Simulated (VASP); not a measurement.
# Pt (P6_3/mmc) in VASP: notebook, part 2 of 2

VASP 6.6.1. Earlier steps stand in the parts before.

## 3. Vibrations by perturbation theory, LDA

This run uses another cell than the first one, of 14.65 Å³/atom.

INCAR

```
SYSTEM = Pt
PREC = Accurate
ENCUT = 520
EDIFF = 1E-8
ISMEAR = -1
SIGMA = 0.15
LREAL = .False.
LASPH = .True.
NELM = 100
ALGO = Normal
ISIF = 2
LWAVE = .False.
LCHARG = .False.
GGA = CA
NBANDS = 17
IBRION = 8
NSW = 1
```

KPOINTS

```
Automatic mesh
0
Gamma
  18 18 10
  0 0 0
```

POSCAR

```
Pt
1.0
    2.7076865919      0.0000000000      0.0000000000
   -1.3538432960      2.3449253741      0.0000000000
    0.0000000000      0.0000000000      4.6137825076
Pt
2
Direct
    0.6666666667      0.3333333333      0.7500000000
    0.3333333333      0.6666666667      0.2500000000
```

Potentials or basis: VASP PAW LDA potentials, release 64 (Pt).

Run with:

```
> cat potpaw_LDA.64/Pt/POTCAR > POTCAR
> mpirun -np 1 vasp_std > vasp.out
```

OUTCAR:

```text
SYSTEM = Pt
   PREC = Accurate
   ENCUT = 520
   EDIFF = 1E-8
   ISMEAR = -1
   LREAL = .False.
   LASPH = .True.
   NELM = 100
   ISIF = 2
   GGA = CA
   IBRION = 8
   NSW = 1

 ion  position               nearest neighbor table
   1  0.667  0.333  0.750-   2 2.79   2 2.79   2 2.79   2 2.79   2 2.79   2 2.79
   2  0.333  0.667  0.250-   1 2.79   1 2.79   1 2.79   1 2.79   1 2.79   1 2.79

  LATTYP: Found a hexagonal cell.
 ALAT       =     2.7076865919
 C/A-ratio  =     1.7039573640

  Lattice vectors:

 A1 = (   2.7076865919,   0.0000000000,   0.0000000000)
 A2 = (  -1.3538432960,   2.3449253741,   0.0000000000)
 A3 = (   0.0000000000,   0.0000000000,   4.6137825076)

Analysis of symmetry for initial positions (statically):
=====================================================================
 Subroutine PRICEL returns:
 Original cell was already a primitive cell.

 Routine SETGRP: Setting up the symmetry group for a
 hexagonal supercell.

 Subroutine GETGRP returns: Found 24 space group operations
 (whereof 12 operations were pure point group operations)
 out of a pool of 24 trial point group operations.

The static configuration has the point symmetry D_3d.
 The point group associated with its full space group is D_6h.

Analysis of symmetry for dynamics (positions and initial velocities):
=====================================================================
 Subroutine PRICEL returns:
 Original cell was already a primitive cell.

 Routine SETGRP: Setting up the symmetry group for a
 hexagonal supercell.
[... 667 lines left out ...]
 -----------------------------------------------------------------------------------
    total drift:                                0.000000     -0.000000      0.000000

  FREE ENERGIE OF THE ION-ELECTRON SYSTEM (eV)
  ---------------------------------------------------
  free  energy   TOTEN  =       -14.9940946358 eV

  energy  without entropy=      -14.7708135440  energy(sigma->0) =      -14.88245409

[... ionic steps 2 to 3 ...]

--------------------------------------- Ionic step        4  -------------------------------------------

------------------------ aborting loop because EDIFF is reached ----------------------------------------

[... ionic steps 5 to 5 ...]

--------------------------------------- Ionic step        6  -------------------------------------------

 Free energy of the ion-electron system (eV)
  ---------------------------------------------------
  ---------------------------------------------------
  free energy    TOTEN  =        -0.28258667 eV

  energy without entropy =       -0.28258667

------------------------ aborting loop because EDIFF is reached ----------------------------------------

 INTERNAL STRAIN TENSOR  FOR ION    1  DIRECTION 3   (eV/Angst):
 -----------------------------------------------------------------------------
     0.04534 -0.00000 -0.00000
    -0.00000  0.04534  0.00000
     0.00000  0.00000 -0.08359

 INTERNAL STRAIN TENSOR FOR ION    2 for displacements in x,y,z  (eV/Angst):
          X           Y           Z          XY          YZ          ZX
  --------------------------------------------------------------------------------
  x     0.00000    -0.00000    -0.00000    -0.92553     0.00000     0.00000
  y    -0.92553     0.92553     0.00000    -0.00000     0.00000     0.00000
  z    -0.00000    -0.00000    -0.00000     0.00000     0.00000    -0.00000

 SECOND DERIVATIVES (NOT SYMMETRIZED)
 ------------------------------------
               1X          1Y          1Z          2X          2Y          2Z
  1X    -0.628334    0.000000    0.000000    0.628334   -0.000000    0.000000
  1Y     0.000000   -0.628334    0.000000   -0.000000    0.628334    0.000000
  1Z     0.000000    0.000000  -13.640696    0.000000   -0.000000   13.640696
  2X     0.628334   -0.000000    0.000000   -0.628334    0.000000    0.000000
  2Y    -0.000000    0.628334    0.000000    0.000000   -0.628334    0.000000
  2Z     0.000000   -0.000000   13.640696    0.000000    0.000000  -13.640696

 Eigenvectors and eigenvalues of the dynamical matrix
 ----------------------------------------------------

   1 f  =    5.846253 THz    36.733091 2PiTHz  195.010010 cm-1    24.178149 meV
             X         Y         Z           dx          dy          dz
      1.353843  0.781642  3.460337     0.000000   -0.000000    0.707107
     -0.000000  1.563284  1.153446     0.000000   -0.000000   -0.707107
[... 21 lines left out ...]
   6 f/i=    0.000000 THz     0.000000 2PiTHz    0.000002 cm-1     0.000000 meV
             X         Y         Z           dx          dy          dz
      1.353843  0.781642  3.460337    -0.007137    0.226936    0.669664
     -0.000000  1.563284  1.153446    -0.007137    0.226936    0.669664

--------------------------------------------------------------------------------------------------------

 ELASTIC MODULI CONTR FROM IONIC RELAXATION (kBar)
 Direction    XX          YY          ZZ          XY          YZ          ZX
 --------------------------------------------------------------------------------
 XX         -74.5624     74.5624      0.0000      0.0000      0.0000     -0.0000
 YY          74.5624    -74.5624     -0.0000      0.0000     -0.0000      0.0000
 ZZ           0.0000     -0.0000     -0.0000     -0.0000      0.0000     -0.0000
 XY           0.0000      0.0000     -0.0000    -74.5624      0.0000     -0.0000
 YZ           0.0000     -0.0000      0.0000      0.0000     -0.0000      0.0000
 ZX          -0.0000      0.0000     -0.0000     -0.0000      0.0000     -0.0000
 --------------------------------------------------------------------------------
```

stdout:

```text
POSCAR found type information on POSCAR Pt
 POSCAR found :  1 types and       2 ions
 scaLAPACK will be used
 LDA part: xc-table for (Slater(with rela. corr.)+CA(PZ))
 , standard interpolation
 POSCAR, INCAR and KPOINTS ok, starting setup
 FFT: planning ... GRIDC
 FFT: planning ... GRID_SOFT
 FFT: planning ... GRID
 WAVECAR not read
 entering main loop
 Linear response reoptimize wavefunctions to high precision
 Linear response DOF=           2
 Linear response progress:
 first order change of Fermi-energy  -0.11105E-04
 force on displaced ion       1 direction 1 :  -0.628   0.001   0.000
 Linear response progress:
 first order change of Fermi-energy   0.20271E-03
 force on displaced ion       1 direction 3 :   0.000   0.000 -13.641
 Linear response finished
```

Wall time 7.7 min (1 thread of Intel Xeon Platinum 8559C (Emerald Rapids), shared host); peak memory 0.92 GiB.

Results:

| Quantity | Value |
| --- | --- |
| Highest phonon frequency at Γ | 195 cm⁻¹ |

Phonon frequencies in cm⁻¹ (negative: imaginary):
| q point | frequencies |
| --- | --- |
| (0.000, 0.000, 0.000) | 0 0 0 42 42 195 |

Caveat: the cell stands under pressure or tension, which shifts response properties; spin-orbit coupling is left out, which moves the levels of the heavy elements.

## 4. Elastic constants, LDA

This run uses another cell than the first one, of 14.65 Å³/atom.

INCAR

```
PREC = Accurate
ENCUT = 600
EDIFF = 1E-8
ISMEAR = -1
SIGMA = 0.15
LREAL = False
LASPH = True
NELM = 80
ALGO = Normal
ISIF = 3
LWAVE = False
LCHARG = True
IBRION = 6
NFREE = 2
POTIM = 0.015
NSW = 1
```

KPOINTS

```
Automatic mesh
0
Gamma
  18 18 10
```

POSCAR is that of step 3.

Potentials or basis: VASP PAW LDA potentials, release 64 (Pt).

Run with:

```
> cat potpaw_LDA.64/Pt/POTCAR > POTCAR
> mpirun -np 1 vasp_std > vasp.out
```

OUTCAR:

```text
PREC = Accurate
   ENCUT = 600
   EDIFF = 1E-8
   ISMEAR = -1
   LREAL = False
   LASPH = True
   NELM = 80
   ISIF = 3
   IBRION = 6
   NFREE = 2
   POTIM = 0.015
   NSW = 1

 ion  position               nearest neighbor table
   1  0.667  0.333  0.750-   2 2.79   2 2.79   2 2.79   2 2.79   2 2.79   2 2.79
   2  0.333  0.667  0.250-   1 2.79   1 2.79   1 2.79   1 2.79   1 2.79   1 2.79

[... 880 lines left out ...]
      1.353843  0.781642  3.460337     0.703679    0.017761    0.067230
     -0.000000  1.563284  1.153446     0.703679    0.017761    0.067230

   6 f/i=    0.000000 THz     0.000000 2PiTHz    0.000001 cm-1     0.000000 meV
             X         Y         Z           dx          dy          dz
      1.353843  0.781642  3.460337    -0.046578    0.628009    0.321613
     -0.000000  1.563284  1.153446    -0.046578    0.628009    0.321613

--------------------------------------------------------------------------------------------------------

 ELASTIC MODULI CONTR FROM IONIC RELAXATION (kBar)
 Direction    XX          YY          ZZ          XY          YZ          ZX
 --------------------------------------------------------------------------------
 XX        -124.0771    124.0771     -0.0000      0.0000     -0.0000      0.0000
 YY         124.0771   -124.0771      0.0000      0.0000      0.0000     -0.0000
 ZZ          -0.0000      0.0000     -0.0000     -0.0000     -0.0000      0.0000
 XY           0.0000      0.0000     -0.0000   -124.0771     -0.0000      0.0000
 YZ          -0.0000      0.0000     -0.0000     -0.0000     -0.0000      0.0000
 ZX           0.0000     -0.0000      0.0000      0.0000      0.0000     -0.0000
 --------------------------------------------------------------------------------

 TOTAL ELASTIC MODULI (kBar)
 Direction    XX          YY          ZZ          XY          YZ          ZX
 --------------------------------------------------------------------------------
 XX        4969.9147   2596.2273   2376.8752     -0.0000     -0.0000      0.0000
 YY        2596.2273   4969.9147   2376.8752     -0.0000      0.0000     -0.0000
 ZZ        2376.8752   2376.8752   4522.2774     -0.0000     -0.0000      0.0000
 XY          -0.0000     -0.0000     -0.0000   1186.8437      0.0000     -0.0000
 YZ           0.0000      0.0000     -0.0000      0.0000    376.9595     -0.0000
 ZX           0.0000      0.0000      0.0000     -0.0000     -0.0000    376.9598
 --------------------------------------------------------------------------------
```

OSZICAR:

```text
N       E                     dE             d eps       ncg     rms          rms(c)
DAV:   1     0.115297046152E+03    0.11530E+03   -0.11745E+04  6224   0.156E+03
DAV:   2    -0.137305484649E+02   -0.12903E+03   -0.12349E+03  6986   0.299E+02
DAV:   3    -0.158323218611E+02   -0.21018E+01   -0.20739E+01  7470   0.398E+01
[... 181 lines left out ...]
DAV:   4    -0.149926848911E+02    0.14512E-03   -0.66443E-04  9840   0.165E-01    0.194E-02
DAV:   5    -0.149926653624E+02    0.19529E-04   -0.66293E-05  9864   0.549E-02    0.696E-03
DAV:   6    -0.149926634096E+02    0.19528E-05   -0.14750E-05 11334   0.241E-02    0.129E-03
DAV:   7    -0.149926633615E+02    0.48125E-07   -0.73736E-07 10308   0.582E-03    0.410E-04
DAV:   8    -0.149926633586E+02    0.28406E-08   -0.23476E-08  9294   0.105E-03
  17 F= -.14992663E+02 E0= -.14880995E+02  d E =-.223336E+00
```

stdout:

```text
POSCAR found type information on POSCAR Pt
 POSCAR found :  1 types and       2 ions
 scaLAPACK will be used
 LDA part: xc-table for (Slater(with rela. corr.)+CA(PZ))
 , standard interpolation
 POSCAR, INCAR and KPOINTS ok, starting setup
 FFT: planning ... GRIDC
 FFT: planning ... GRID_SOFT
 FFT: planning ... GRID
 WAVECAR not read
 entering main loop
 Found     2 degrees of freedom:
 Adding 6 more for cell shape distortion
 Finite differences POTIM= 0.01500 DOF=   8
 bond charge predicted
 Finite differences progress:
 bond charge predicted
 Finite differences progress:
 bond charge predicted
 Finite differences progress:
 bond charge predicted
 Finite differences progress:
 bond charge predicted
 Finite differences progress:
 bond charge predicted
 Finite differences progress:
 bond charge predicted
 Finite differences progress:
 bond charge predicted
 Finite differences progress:
 bond charge predicted
 Finite differences progress:
 bond charge predicted
 Finite differences progress:
 bond charge predicted
 Finite differences progress:
 bond charge predicted
 Finite differences progress:
 bond charge predicted
 Finite differences progress:
 bond charge predicted
 Finite differences progress:
 bond charge predicted
 Finite differences progress:
 bond charge predicted
 Finite differences progress:
```

Wall time 39 min (1 thread of Oxide Virtual Turin-like, shared host); peak memory 0.8 GiB.

Results:

```
Voigt bulk modulus            : 330 GPa
Highest phonon frequency at Γ : 195 cm⁻¹
```

Phonon frequencies in cm⁻¹ (negative: imaginary):
```csv
q point,frequencies
"(0.000, 0.000, 0.000)",0 0 0 42 42 195
```

Elastic tensor in Voigt notation (GPa, in the Cartesian axes of the cell as first typed):
```
503 266 244   0   0   0
266 503 244   0   0   0
244 244 458   0   0   0
  0   0   0  38   0   0
  0   0   0   0  38   0
  0   0   0   0   0 119
```

Clamped-ion elastic tensor (GPa):
```
515 253 244   0   0   0
253 515 244   0   0   0
244 244 458   0   0   0
  0   0   0  38   0   0
  0   0   0   0  38   0
  0   0   0   0   0 131
```

On the elastic constants: the cell is under a pressure of 5.9 GPa, the mean of the first three numbers on OUTCAR's first "in kB" line. By the convention of its IBRION = 6 tables, VASP leaves the pressure out of the nine constants of the upper-left block (C11, C12, …, C33). The slopes of stress against strain, which give the moduli and decide stability, include it. So 5.9 GPa was added to those nine, and the others, such as C44, are unchanged. That makes C11 503 GPa in place of 497, and the Voigt bulk modulus 330 GPa in place of 324. The table in the OUTCAR excerpt is as VASP printed it.

Caveat: the cell is under stress, which shifts elastic constants; spin-orbit coupling is left out, which moves the levels of the heavy elements.
